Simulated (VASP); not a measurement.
# Si3N2 (Pm-3m) in VASP: a series of runs

Si3N2 is run at these levels: PBE; tasks: relaxation of cell and atoms, single point.

Everything below comes from runs of VASP 6.6.1. Logs are shortened: lines on timing, memory, paths and dates and some standing lists are left out, and cuts for length are marked.

## Step 1: The cell of the first run

Symmetry: Pm-3m, No. 221, cubic system. The conventional cell has a = 3.891 Å, b = 3.891 Å, c = 3.891 Å, α = 90.00°, β = 90.00°, γ = 90.00°. Within 2.6 Å of Si (site symmetry 4/mmm) lie 2 N at 1.95 Å. N (site symmetry m-3m) has 6 Si at 1.95 Å within 2.6 Å. N (site symmetry m-3m) has 12 Si at 2.75 Å and 8 N at 3.37 Å within 3.6 Å.

The cell was generated, and may not be a known phase.

## Step 2: Relaxation of cell and atoms, PBE

INCAR

```
SYSTEM = Si3N2
PREC = Accurate ; ENCUT = 600
EDIFF = 1E-7 ; ISMEAR = 0
SIGMA = 0.1 ; LREAL = .False.
LASPH = .True. ; NELM = 120
ALGO = Normal ; ISIF = 3
LWAVE = .False. ; LCHARG = .False.
GGA = PE ; IBRION = 2
NSW = 90 ; EDIFFG = -0.04
GGA_COMPAT = .False. ; NELMIN = 4
```

KPOINTS

```
Automatic mesh
0
Gamma
  4 4 4
  0 0 0
```

POSCAR

```
Si3N2
1.0
    3.8911355600      0.0000000000      0.0000000000
    0.0000000000      3.8911355600      0.0000000000
    0.0000000000      0.0000000000      3.8911355600
Si N
3 2
Direct
    0.5000000000      0.0000000000      0.0000000000
    0.0000000000      0.5000000000      0.0000000000
    0.0000000000      0.0000000000      0.5000000000
    0.0000000000      0.0000000000      0.0000000000
    0.5000000000      0.5000000000      0.5000000000
```

Potentials or basis: VASP PAW PBE potentials, release 64 (Si, N).

The run is started by

```sh
cat potpaw_PBE.64/Si/POTCAR potpaw_PBE.64/N/POTCAR > POTCAR
mpirun -np 1 vasp_std > vasp.out
```

OUTCAR:

```text
SYSTEM = Si3N2
   PREC = Accurate
   ENCUT = 600
   EDIFF = 1E-7
   ISMEAR = 0
   LREAL = .False.
   LASPH = .True.
   NELM = 120
   ISIF = 3
   GGA = PE
   IBRION = 2
   NSW = 90
   EDIFFG = -0.04
   NELMIN = 4

 ion  position               nearest neighbor table
   1  0.500  0.000  0.000-   4 1.95   4 1.95   2 2.75   3 2.75   2 2.75   2 2.75   3 2.75   3 2.75
                             3 2.75   2 2.75
   2  0.000  0.500  0.000-   4 1.95   4 1.95   1 2.75   3 2.75   1 2.75   3 2.75   3 2.75   3 2.75
                             1 2.75   1 2.75
   3  0.000  0.000  0.500-   4 1.95   4 1.95   1 2.75   1 2.75   2 2.75   2 2.75   2 2.75   2 2.75
                             1 2.75   1 2.75
   4  0.000  0.000  0.000-   1 1.95   2 1.95   3 1.95   3 1.95   2 1.95   1 1.95
   5  0.500  0.500  0.500-

  LATTYP: Found a simple cubic cell.
 ALAT       =     3.8911355600

  Lattice vectors:

 A1 = (   3.8911355600,   0.0000000000,   0.0000000000)
 A2 = (   0.0000000000,   3.8911355600,   0.0000000000)
 A3 = (   0.0000000000,   0.0000000000,   3.8911355600)

Analysis of symmetry for initial positions (statically):
=====================================================================
 Subroutine PRICEL returns:
 Original cell was already a primitive cell.

 Routine SETGRP: Setting up the symmetry group for a
 simple cubic supercell.

 Subroutine GETGRP returns: Found 48 space group operations
 (whereof 48 operations were pure point group operations)
 out of a pool of 48 trial point group operations.

The static configuration has the point symmetry O_h .

Analysis of symmetry for dynamics (positions and initial velocities):
=====================================================================
 Subroutine PRICEL returns:
 Original cell was already a primitive cell.

 Routine SETGRP: Setting up the symmetry group for a
 simple cubic supercell.

 Subroutine GETGRP returns: Found 48 space group operations
 (whereof 48 operations were pure point group operations)
 out of a pool of 48 trial point group operations.

The dynamic configuration has the point symmetry O_h .

 Subroutine INISYM returns: Found 48 space group operations
 (whereof 48 operations are pure point group operations),
 and found     1 'primitive' translations

----------------------------------------------------------------------------------------

                                     Primitive cell

  volume of cell :      58.9154

  direct lattice vectors                    reciprocal lattice vectors
     3.891135560  0.000000000  0.000000000     0.256994388  0.000000000  0.000000000
     0.000000000  3.891135560  0.000000000     0.000000000  0.256994388  0.000000000
     0.000000000  0.000000000  3.891135560     0.000000000  0.000000000  0.256994388

  length of vectors
     3.891135560  3.891135560  3.891135560     0.256994388  0.256994388  0.256994388

  position of ions in fractional coordinates (direct lattice)
     0.500000000  0.000000000  0.000000000
     0.000000000  0.500000000  0.000000000
     0.000000000  0.000000000  0.500000000
     0.000000000  0.000000000  0.000000000
     0.500000000  0.500000000  0.500000000

  ion indices of the primitive-cell ions
   primitive index   ion index
                 1           1
                 2           2
                 3           3
                 4           4
                 5           5

----------------------------------------------------------------------------------------

 KPOINTS: Automatic mesh

Automatic generation of k-mesh.
 Grid dimensions read from file:
 generate k-points for:    4    4    4

 Generating k-lattice:

  Cartesian coordinates                     Fractional coordinates (reciprocal lattice)
     0.064248597  0.000000000  0.000000000     0.250000000  0.000000000  0.000000000
     0.000000000  0.064248597  0.000000000     0.000000000  0.250000000  0.000000000
     0.000000000  0.000000000  0.064248597     0.000000000  0.000000000  0.250000000

  Length of vectors
     0.064248597  0.064248597  0.064248597

  Shift w.r.t. Gamma in fractional coordinates (k-lattice)
     0.000000000  0.000000000  0.000000000

 Subroutine IBZKPT returns following result:
 ===========================================

 Found     10 irreducible k-points:

 Following reciprocal coordinates:
            Coordinates               Weight
  0.000000  0.000000  0.000000      1.000000
  0.250000  0.000000  0.000000      6.000000
  0.500000  0.000000  0.000000      3.000000
  0.250000  0.250000  0.000000     12.000000
  0.500000  0.250000  0.000000     12.000000
  0.500000  0.500000  0.000000      3.000000
  0.250000  0.250000  0.250000      8.000000
  0.500000  0.250000  0.250000     12.000000
  0.500000  0.500000  0.250000      6.000000
  0.500000  0.500000  0.500000      1.000000
   k-points           NKPTS =     10   k-points in BZ     NKDIM =     10   number of bands    NBANDS=     15
   number of dos      NEDOS =    301   number of ions     NIONS =      5
   total plane-waves  NPLWV =  32768
   dimension x,y,z NGX =    32 NGY =   32 NGZ =   32
   dimension x,y,z NGXF=    64 NGYF=   64 NGZF=   64
   ions per type =               3   2
   NGX,Y,Z   is equivalent  to a cutoff of  13.67, 13.67, 13.67 a.u.
   NGXF,Y,Z  is equivalent  to a cutoff of  27.34, 27.34, 27.34 a.u.
 SYSTEM =  Si3N2
   PREC   = accura    normal or accurate (medium, high low for compatibility)
   ISTART =      0    job   : 0-new  1-cont  2-samecut
   ICHARG =      2    charge: 1-file 2-atom 10-const
   ISPIN  =      1    spin polarized calculation?
   LNONCOLLINEAR =      F non collinear calculations
   LSORBIT =      F    spin-orbit coupling
   LASPH  =      T    aspherical Exc in radial PAW
   ENCUT  =  600.0 eV  44.10 Ry    6.64 a.u.   7.77  7.77  7.77*2*pi/ulx,y,z
   NELM   =    120;   NELMIN=  4; NELMDL= -5     # of ELM steps
   EDIFF  = 0.1E-06   stopping-criterion for ELM
   LREAL  =      F    real-space projection
   EDIFFG = -.4E-01   stopping-criterion for IOM
   NSW    =     90    number of steps for IOM
   IBRION =      2    ionic relax: 0-MD 1-quasi-New 2-CG
   NFREE  =      1    steps in history (QN), initial steepest desc. (CG)
   ISIF   =      3    stress and relaxation
   ISYM   =      2    0-nonsym 1-usesym 2-fastsym
   POTIM  = 0.5000    time-step for ionic-motion
   TEBEG  =    0.0;   TEEND  =   0.0 temperature during run
   PSTRESS=    0.0 pullay stress
   NELECT =      22.0000    total number of electrons
   NUPDOWN=      -1.0000    fix difference up-down
   EMIN   =  10.00;   EMAX   =-10.00  energy-range for DOS
   EFERMI =   0.00;   METHOD = LEGACY
   ISMEAR =     0;   SIGMA  =   0.10  broadening in eV -4-tet -1-fermi 0-gaus
   EFERMI_NEDOS =   21; number of points for ismear=-14 and -15
   IALGO  =     38    algorithm
   IMIX   =      4    mixing-type and parameters
     AMIX     =   0.40;   BMIX     =  1.00
     AMIX_MAG =   1.60;   BMIX_MAG =  1.00
  volume/ion in A,a.u.               =      11.78        79.52
  Fermi-wavevector in a.u.,A,eV,Ry     =   1.178888  2.227776 18.909076  1.389778
  Thomas-Fermi vector in A             =   2.315209
   LORBIT       =      0    0 simple, 1 ext, 2 COOP (PROOUT), +10 PAW based schemes
   GGA     = PE    functional components
   LHFCALC =     F    Hartree Fock is set to
   AEXX    =    0.0000 exact exchange contribution
   IVDW    =     0    specifies the selected vdW correction
   LEPSILON=     F    determine dielectric tensor
   LRPA    =     F    only Hartree local field effects (RPA)
 conjugate gradient relaxation of ions
 non-spin polarized calculation
 Gauss-broadening in eV      SIGMA  =   0.10
  energy-cutoff  :      600.00
  volume of cell :       58.92
 maximum number of plane-waves:      1986
 NGX is ok and might be reduce to    32

--------------------------------------- Ionic step        1  -------------------------------------------

 number of electron      21.9999996 magnetization

 Free energy of the ion-electron system (eV)
  ---------------------------------------------------
  ext. energy  EPLUGINS =         0.00000000
  ---------------------------------------------------
  free energy    TOTEN  =       -25.08337886 eV

  energy without entropy =      -25.06548576  energy(sigma->0) =      -25.07443231

------------------------ aborting loop because EDIFF is reached ----------------------------------------

  FORCE on cell =-STRESS in cart. coord.  units (eV):
  Direction    XX          YY          ZZ          XY          YZ          ZX
  --------------------------------------------------------------------------------------
  -------------------------------------------------------------------------------------
  Total        5.7642079      5.7642079      5.7642079      0.0000000     -0.0000000      0.0000000
  in kB      156.7549031    156.7549031    156.7549031      0.0000000     -0.0000000      0.0000000
  external PRESSURE =     156.7549031 kB  Pullay stress =       0.0000000 kB
[... 63 lines left out ...]
  energy  without entropy=      -25.3632582110  energy(sigma->0) =      -25.37505106

--------------------------------------- Ionic step        3  -------------------------------------------

 number of electron      22.0000004 magnetization

 Free energy of the ion-electron system (eV)
  ---------------------------------------------------
  ext. energy  EPLUGINS =         0.00000000
  ---------------------------------------------------
  free energy    TOTEN  =       -25.42212543 eV

  energy without entropy =      -25.40169336  energy(sigma->0) =      -25.41190939

 E-fermi :   7.5278     XC(G=0): -10.8033

 val. band max:        7.4485008463   @ k =   0.5000   0.5000   0.0000
 cond. band min:       7.5315448648   @ k =   0.5000   0.5000   0.2500
 fundamental gap:      0.0830440185
 Fermi energy:         7.5277811674

 k-point     1 :       0.0000    0.0000    0.0000
  band No.  band energies     occupation
      1     -10.9354      2.00000
      2      -5.8245      2.00000
      3      -0.6049      2.00000
      4      -0.6049      2.00000
      5      -0.6049      2.00000
      6       1.6342      2.00000
      7       3.0239      2.00000
      8       3.0239      2.00000
      9       5.2121      2.00000
     10       5.2121      2.00000
     11       5.2121      2.00000
     12      10.5995      0.00000
     13      10.5995      0.00000
     14      10.5995      0.00000
     15      11.1505      0.00000
[... 192 lines left out ...]
  FREE ENERGIE OF THE ION-ELECTRON SYSTEM (eV)
  ---------------------------------------------------
  free  energy   TOTEN  =       -25.4221254318 eV

  energy  without entropy=      -25.4016933557  energy(sigma->0) =      -25.41190939

 reached required accuracy - stopping structural energy minimisation
```

It took 45 s on 1 thread of Intel Xeon 8481C, shared host; peak memory 0.17 GiB.

Results:

```
Free energy                           : -25.4221 eV
Relaxed volume                        : 13.30 Å³/atom
Relaxed cell                          : a = 4.051 Å, b = 4.051 Å, c = 4.051 Å, α = 90.00°, β = 90.00°, γ = 90.00°
Space group after relaxing (to 0.1 Å) : Pm-3m (No. 221)
Energy gained by relaxing             : 67.7 meV/atom
Ionic steps                           : 3
Pressure after relaxing               : 0.0 GPa
Band gap on the k mesh                : zero (bands 11 and 12 overlap by 0.86 eV)
```

Step by step:
```csv
step,energy change (eV),largest force (eV/Å),pressure (GPa),volume (Å³)
1,0.0000,0.0000,15.68,58.92
2,-0.3035,0.0000,-3.83,69.30
3,-0.3387,0.0000,-0.04,66.50
```

Final structure:
```
CELL_PARAMETERS angstrom
4.05132 0.00000 0.00000
0.00000 4.05132 0.00000
0.00000 0.00000 4.05132
ATOMIC_POSITIONS crystal
Si 0.50000 0.00000 0.00000
Si 0.00000 0.50000 0.00000
Si 0.00000 0.00000 0.50000
N 0.00000 0.00000 0.00000
N 0.50000 0.50000 0.50000
```

Caveat: the k points lie up to 0.39 Å⁻¹ apart in the final cell, too coarse for converged energies and pressures of a metal.

[end of part 1 of 2]

The gap in the log of VASP goes by the Fermi energy; the results here count the filled bands.